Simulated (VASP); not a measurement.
Here is a VASP 6.6.1 calculation.

The input INCAR:

```
SYSTEM = Nb2Te5
PREC = Accurate ; ENCUT = 500
EDIFF = 1E-6 ; ISMEAR = 0
SIGMA = 0.2 ; LREAL = .False.
LASPH = .True. ; NELM = 120
ALGO = Normal ; ISIF = 2
LWAVE = .False. ; LCHARG = .False.
GGA = PE ; NBANDS = 37
GGA_COMPAT = .False.
```

File KPOINTS:

```
Automatic mesh
0
Gamma
  6 4 4
  0 0 0
```

File POSCAR:

```
Nb2Te5
1.0
   -1.1246870241     -0.0000723383      3.4940294343
   -5.9231356079      4.4517067569      0.0352206391
   -5.9244332633     -4.4532078596      0.0350915866
Nb Te
2 5
Direct
    0.7123598958      0.7868791528      0.7869254293
    0.2876209936      0.2131091418      0.2131072056
   -0.0000317858      0.0000858973     -0.0001095610
    0.6473616456      0.5284889894      0.1757548711
    0.3526958061      0.8240967001      0.4716542946
    0.3526232158      0.4714940914      0.8243082658
    0.6473702290      0.1758460273      0.5283594946
```

Potentials or basis: VASP PAW PBE potentials, release 64 (Nb_sv, Te).

The run is started by

```console
$ cat potpaw_PBE.64/Nb_sv/POTCAR potpaw_PBE.64/Te/POTCAR > POTCAR
$ mpirun -np 1 vasp_std > vasp.out
```

Task: Estimate the largest force.

Result: 0.012 eV/Å.

Task: What does it give for the band gap on the k mesh?

Result: Zero (bands 28 and 29 overlap by 0.23 eV).

Task: What does it give for the pressure?

Result: -0.1 GPa.

Forces on the atoms (eV/Å):
```
Nb  -0.003  0.002  0.001
Nb   0.004 -0.002  0.000
Te  -0.001 -0.001  0.000
Te  -0.007 -0.007 -0.004
Te   0.006 -0.002  0.002
Te   0.008  0.008  0.003
Te  -0.006  0.003 -0.003
```

Caveat: spin-orbit coupling is left out, which moves the levels of the heavy elements.

Time and hardware: the PBE single point behind this (7 atoms in its input) took 13 min (wall time) on one MPI rank of Intel Xeon 8259CL. The host was shared, so the time is rough.
